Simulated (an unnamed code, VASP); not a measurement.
# Two plane-wave programs on Si4C

```
Si C
1.0
     2.75642    0.00000    0.00000
    -1.37821    2.38713    0.00000
     0.00000    0.00000   22.37050
Si C
8 2
Direct
  0.33333 0.66667 0.00000
  0.33333 0.66667 0.20000
  0.33333 0.66667 0.40000
  0.33333 0.66667 0.60000
  0.33333 0.66667 0.80000
  0.66667 0.33333 0.30000
  0.66667 0.33333 0.50000
  0.66667 0.33333 0.70000
  0.66667 0.33333 0.10000
  0.66667 0.33333 0.90000
```

Alike in both runs: task single point; functional PBE; k mesh 6 × 6 × 1; occupations gaussian, width 0.1 eV; no spin polarisation.

|  | VASP | unnamed code |
| --- | --- | --- |
| version | VASP 6.6.1 | unnamed code |
| potentials or method | VASP PAW PBE potentials, release 64 (Si, C) | scalar-relativistic, plane waves, PAW |
| plane-wave cutoff (eV) | 520 | 420 |
| valence electrons in the cell | 40 | 40 |

|  | VASP | unnamed code | unnamed code less VASP |
| --- | --- | --- | --- |
| gap on the k mesh at the Fermi level (eV) | none | none | - |
| pressure (GPa) | -9.6 | -9.6 | +0.01 |
| traceless stress, the component that is largest in VASP (GPa) | -5.52 | -5.54 | -0.023 |
| rms of the force components (eV/Å) | 0.401 | 0.402 | +0.0009 |

Atom by atom the forces differ by 0.001 eV/Å (rms over components). A gap of «none» marks a metal or a gap that the smearing closes.

The k mesh is coarse, so the values compare programs but aren't converged.

Run times:

- unnamed code: 1.7 s of wall time on 1 thread of an Intel Xeon Platinum 8488C (Sapphire Rapids), started by `dft run input.yaml --threads 1 --pin off --max-ram 2560MiB --backend cpu --events-out ev --progress --plain --runs-dir out`.

Each time is that of a single run on a host shared with other jobs, which can slow it. A run may also have computed things that aren't shown. The unnamed code was a development build. These times show the scale of the cost.
